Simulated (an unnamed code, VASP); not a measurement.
**K in VASP and in the unnamed code**

```
CELL_PARAMETERS angstrom
0.00000 4.31631 4.31631
4.31631 0.00000 4.31631
4.31631 4.31631 0.00000
ATOMIC_POSITIONS crystal
K 0.87500 0.87500 0.87500
K 0.12500 0.12500 0.12500
```

Alike in both runs: task relaxation of cell and atoms; functional LDA; k mesh 9 × 9 × 9; occupations fermi-dirac, width 0.08 eV; no spin polarisation.

|  | VASP | unnamed code |
| --- | --- | --- |
| version | VASP 6.6.1 | unnamed code |
| potentials or method | VASP PAW LDA potentials, release 64 (K_sv) | PAW with the unnamed code's default frozen-core files, scalar-relativistic |
| plane-wave cutoff (eV) | 500 | 420 |
| valence electrons in the cell | 18 | 18 |

|  | VASP | unnamed code | unnamed code less VASP |
| --- | --- | --- | --- |
| relaxed volume (Å³/atom) | 96.00 | 95.23 | -0.778 |
| relaxed cell length with the largest relative difference (Å) | 6.476 | 6.458 | -0.0175 |

LDA's correlation is that of Perdew and Zunger in VASP and of Perdew and Wang (1992) in the unnamed code.

Noted on VASP's run: the volume moved by over 15 %.

Cost of the runs:

- unnamed code: 12 s of wall time on 1 thread of an AMD EPYC 7R43 (Zen 3), started by `dft run input.yaml --threads 1 --pin off --max-ram 2048MiB --backend cpu --events-out ev --progress --plain --runs-dir out`.

Each run was timed once on a host shared with other jobs, which can slow it. The unnamed code's time covers its whole relaxation, of 5 steps. The unnamed code was a development build.
